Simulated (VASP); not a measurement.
# MoP3 (Pm-3m) in VASP: further runs, part 2 of 2

VASP 6.6.1. Earlier steps stand in the parts before.

**3. Relaxation of cell and atoms, PBE**

File INCAR:

```
SYSTEM = MoP3
ALGO = Normal
EDIFF = 1E-7
EDIFFG = -0.04
ENCUT = 500
GGA = PE
GGA_COMPAT = .False.
IBRION = 2
ISIF = 3
ISMEAR = 0
LASPH = .True.
LCHARG = .False.
LREAL = .False.
LWAVE = .False.
NELM = 120
NELMIN = 4
NSW = 90
PREC = Accurate
SIGMA = 0.1
```

File KPOINTS:

```
k-points
0
Gamma
  4 4 4
  0 0 0
```

File POSCAR:

```
MoP3
1.0
    4.3778461070      0.0000000000      0.0000000000
    0.0000000000      4.3778461070      0.0000000000
    0.0000000000      0.0000000000      4.3778461070
Mo P
1 3
Direct
    0.0000000000      0.0000000000      0.0000000000
    0.5000000000      0.0000000000      0.0000000000
    0.0000000000      0.5000000000      0.0000000000
    0.0000000000      0.0000000000      0.5000000000
```

Potentials or basis: VASP PAW PBE potentials, release 64 (Mo_sv, P).

Started as:

```console
> cat potpaw_PBE.64/Mo_sv/POTCAR potpaw_PBE.64/P/POTCAR > POTCAR
> mpirun -np 1 vasp_std > vasp.out
```

OUTCAR:

```text
SYSTEM = MoP3
   EDIFF = 1E-7
   EDIFFG = -0.04
   ENCUT = 500
   GGA = PE
   IBRION = 2
   ISIF = 3
   ISMEAR = 0
   LASPH = .True.
   LREAL = .False.
   NELM = 120
   NELMIN = 4
   NSW = 90
   PREC = Accurate

 ion  position               nearest neighbor table
   1  0.000  0.000  0.000-   2 2.19   3 2.19   4 2.19   4 2.19   3 2.19   2 2.19
   2  0.500  0.000  0.000-   1 2.19   1 2.19
   3  0.000  0.500  0.000-   1 2.19   1 2.19
   4  0.000  0.000  0.500-   1 2.19   1 2.19

  LATTYP: Found a simple cubic cell.
 ALAT       =     4.3778461070

  Lattice vectors:

 A1 = (   4.3778461070,   0.0000000000,   0.0000000000)
 A2 = (   0.0000000000,   4.3778461070,   0.0000000000)
 A3 = (   0.0000000000,   0.0000000000,   4.3778461070)

Analysis of symmetry for initial positions (statically):
=====================================================================
 Subroutine PRICEL returns:
 Original cell was already a primitive cell.

 Routine SETGRP: Setting up the symmetry group for a
 simple cubic supercell.

 Subroutine GETGRP returns: Found 48 space group operations
 (whereof 48 operations were pure point group operations)
 out of a pool of 48 trial point group operations.

The static configuration has the point symmetry O_h .

Analysis of symmetry for dynamics (positions and initial velocities):
=====================================================================
 Subroutine PRICEL returns:
 Original cell was already a primitive cell.

 Routine SETGRP: Setting up the symmetry group for a
 simple cubic supercell.

 Subroutine GETGRP returns: Found 48 space group operations
 (whereof 48 operations were pure point group operations)
 out of a pool of 48 trial point group operations.

The dynamic configuration has the point symmetry O_h .

 Subroutine INISYM returns: Found 48 space group operations
 (whereof 48 operations are pure point group operations),
 and found     1 'primitive' translations

[... 86 lines left out ...]
   NSW    =     90    number of steps for IOM
   IBRION =      2    ionic relax: 0-MD 1-quasi-New 2-CG
   NFREE  =      1    steps in history (QN), initial steepest desc. (CG)
   ISIF   =      3    stress and relaxation
   ISYM   =      2    0-nonsym 1-usesym 2-fastsym
   POTIM  = 0.5000    time-step for ionic-motion
   TEBEG  =    0.0;   TEEND  =   0.0 temperature during run
   PSTRESS=    0.0 pullay stress
   NELECT =      29.0000    total number of electrons
   NUPDOWN=      -1.0000    fix difference up-down
   EMIN   =  10.00;   EMAX   =-10.00  energy-range for DOS
   EFERMI =   0.00;   METHOD = LEGACY
   ISMEAR =     0;   SIGMA  =   0.10  broadening in eV -4-tet -1-fermi 0-gaus
   EFERMI_NEDOS =   21; number of points for ismear=-14 and -15
   IALGO  =     38    algorithm
   IMIX   =      4    mixing-type and parameters
     AMIX     =   0.40;   BMIX     =  1.00
     AMIX_MAG =   1.60;   BMIX_MAG =  1.00
  volume/ion in A,a.u.               =      20.98       141.55
  Fermi-wavevector in a.u.,A,eV,Ry     =   1.148895  2.171097 17.959142  1.319960
  Thomas-Fermi vector in A             =   2.285568
   LORBIT       =      0    0 simple, 1 ext, 2 COOP (PROOUT), +10 PAW based schemes
   GGA     = PE    functional components
   LHFCALC =     F    Hartree Fock is set to
   AEXX    =    0.0000 exact exchange contribution
   IVDW    =     0    specifies the selected vdW correction
   LEPSILON=     F    determine dielectric tensor
   LRPA    =     F    only Hartree local field effects (RPA)
 conjugate gradient relaxation of ions
 non-spin polarized calculation
 Gauss-broadening in eV      SIGMA  =   0.10
  energy-cutoff  :      500.00
  volume of cell :       83.90
 maximum number of plane-waves:      2176
 NGX is ok and might be reduce to    32

--------------------------------------- Ionic step        1  -------------------------------------------

 number of electron      28.9999996 magnetization

 Free energy of the ion-electron system (eV)
  ---------------------------------------------------
  ext. energy  EPLUGINS =         0.00000000
  ---------------------------------------------------
  free energy    TOTEN  =       -23.49334642 eV

  energy without entropy =      -23.47358509  energy(sigma->0) =      -23.48346575

 E-fermi :   6.3639     XC(G=0):  -9.5494

 val. band max:        6.3499294551   @ k =   0.5000   0.2500   0.0000
 cond. band min:       6.4408123579   @ k =   0.5000   0.5000   0.2500
 fundamental gap:      0.0908829028
 Fermi energy:         6.3638542655

 k-point     1 :       0.0000    0.0000    0.0000
  band No.  band energies     occupation
      1     -55.2185      2.00000
      2     -29.6023      2.00000
      3     -29.6023      2.00000
      4     -29.6023      2.00000
      5      -6.9859      2.00000
      6      -4.5379      2.00000
[... 312 lines left out ...]
--------------------------------------- Ionic step        4  -------------------------------------------

 number of electron      28.9999984 magnetization

 Free energy of the ion-electron system (eV)
  ---------------------------------------------------
  ext. energy  EPLUGINS =         0.00000000
  ---------------------------------------------------
  free energy    TOTEN  =       -24.85901175 eV

  energy without entropy =      -24.83417110  energy(sigma->0) =      -24.84659143

 E-fermi :   4.1568     XC(G=0):  -8.6598

 val. band max:        4.0182098787   @ k =   0.5000   0.2500   0.2500
 cond. band min:       4.1658961445   @ k =   0.2500   0.2500   0.2500
 fundamental gap:      0.1476862658
 Fermi energy:         4.1568118865

 k-point     1 :       0.0000    0.0000    0.0000
  band No.  band energies     occupation
      1     -57.5480      2.00000
      2     -31.7249      2.00000
      3     -31.7249      2.00000
      4     -31.7249      2.00000
      5      -8.0084      2.00000
      6      -6.0034      2.00000
[... 230 lines left out ...]
  FREE ENERGIE OF THE ION-ELECTRON SYSTEM (eV)
  ---------------------------------------------------
  free  energy   TOTEN  =       -24.8590117519 eV

  energy  without entropy=      -24.8341710995  energy(sigma->0) =      -24.84659143

 reached required accuracy - stopping structural energy minimisation
```

Wall time 86 s (1 thread of Intel Xeon 8481C, shared host); peak memory 0.18 GiB.

What came out:

| Quantity | Value |
| --- | --- |
| Free energy | -24.8590 eV |
| Relaxed volume | 25.91 Å³/atom |
| Relaxed cell | a = 4.697 Å, b = 4.697 Å, c = 4.697 Å, α = 90.00°, β = 90.00°, γ = 90.00° |
| Space group after relaxing (to 0.1 Å) | Pm-3m (No. 221) |
| Energy gained by relaxing | 341.4 meV/atom |
| Ionic steps | 4 |
| Pressure after relaxing | -0.2 GPa |
| Band gap on the k mesh | zero (an odd number of electrons rules out a gap without spin polarisation) |

Step by step:
```
step  energy change (eV)  largest force (eV/Å)  pressure (GPa)  volume (Å³)
   1              0.0000                0.0000           26.64        83.90
   2              0.1277                0.0000          -12.48       133.79
   3             -1.3632                0.0000           -0.80       104.42
   4             -1.3657                0.0000           -0.18       103.63
```

Final structure:
```
Mo P
1.0
     4.69708    0.00000    0.00000
     0.00000    4.69708    0.00000
     0.00000    0.00000    4.69708
Mo P
1 3
Direct
  0.00000 0.00000 0.00000
  0.50000 0.00000 0.00000
  0.00000 0.50000 0.00000
  0.00000 0.00000 0.50000
```

Caveat: the volume moved by over 15 % at a fixed basis, so the end points are rough; an odd number of electrons without spin polarisation forces a metal; a magnetic or distorted state may lie lower.

**4. Single point, PBE**

This run uses another cell than the first one, of 25.84 Å³/atom.

File INCAR:

```
SYSTEM = MoP3
PREC     = Accurate       ! precision mode
ENCUT    = 500            ! plane-wave cutoff, eV
EDIFF    = 1E-6           ! SCF threshold, eV
ISMEAR   = 0              ! smearing method
SIGMA    = 0.1            ! smearing width, eV
LREAL    = .False.        ! projectors in reciprocal space
LASPH    = .True.         ! aspherical terms in the spheres
NELM     = 120            ! most SCF steps
ALGO     = Normal         ! electronic algorithm
ISIF     = 2              ! what is computed and relaxed
LWAVE    = .False.        ! write WAVECAR
LCHARG   = .False.        ! write CHGCAR
GGA      = PE             ! functional
NBANDS   = 22             ! bands
GGA_COMPAT= .False.
```

File KPOINTS:

```
Automatic mesh
0
Gamma
  4 4 4
  0 0 0
```

File POSCAR:

```
MoP3
1.0
    4.6932286637      0.0000000000      0.0000000000
    0.0000000000      4.6932286637      0.0000000000
    0.0000000000      0.0000000000      4.6932286637
Mo P
1 3
Direct
    0.0000000000      0.0000000000      0.0000000000
    0.5000000000      0.0000000000      0.0000000000
    0.0000000000      0.5000000000      0.0000000000
    0.0000000000      0.0000000000      0.5000000000
```

Started as:

```console
> cat potpaw_PBE.64/Mo_sv/POTCAR potpaw_PBE.64/P/POTCAR > POTCAR
> mpirun -np 1 vasp_std > vasp.out
```

Wall time 15 s (1 thread of Intel Xeon 8481C, shared host); peak memory 0.2 GiB.

Results (log left out):

| Item | Value |
| --- | --- |
| Free energy | -24.8653 eV |
| Pressure | 0.1 GPa |
| Band gap on the k mesh | zero (an odd number of electrons rules out a gap without spin polarisation) |

Levels at points of the mesh, in eV from the Fermi level:
```csv
k point,band 12,band 13,band 14,band 15,band 16,band 17,band 18,band 19
"(0.00, 0.00, 0.00)",-1.97,-1.97,-0.43,-0.43,-0.43,0.79,0.79,0.79
"(0.50, 0.00, 0.00)",-2.94,-1.93,-1.86,-1.16,0.41,0.41,0.92,1.93
"(0.50, 0.50, 0.00)",-3.49,-1.97,-1.43,-1.43,1.48,1.54,1.97,1.97
"(0.50, 0.50, 0.50)",-4.96,-4.96,1.57,1.57,1.57,1.61,1.61,1.61
```

Caveat: an odd number of electrons without spin polarisation forces a metal; a magnetic or distorted state may lie lower.

**5. Overview**

```csv
task,cell,gap on the mesh (eV),pressure (GPa)
single point,"a = 4.378 Å, 4 atoms",none,26.6
relaxation of cell and atoms,"relaxed from a = 4.378 Å, 4 atoms",none,-0.2
single point,"a = 4.693 Å, 4 atoms",none,0.1
```

Alike in all rows: level PBE; potentials or basis VASP PAW PBE potentials, release 64 (Mo_sv, P); no spin polarisation; k mesh 4 × 4 × 4; cutoff (eV) 500; smearing gaussian 0.1 eV.

Caveats: an odd number of electrons without spin polarisation forces a metal; a magnetic or distorted state may lie lower; the cell stands under pressure (at least some runs); the volume moved by over 15 % at a fixed basis, so the end points are rough (at least some runs).

Total energies depend on the potentials used, so only differences within one code and one set of settings carry meaning.

The gap in the log of VASP goes by the Fermi energy; the results here count the filled bands.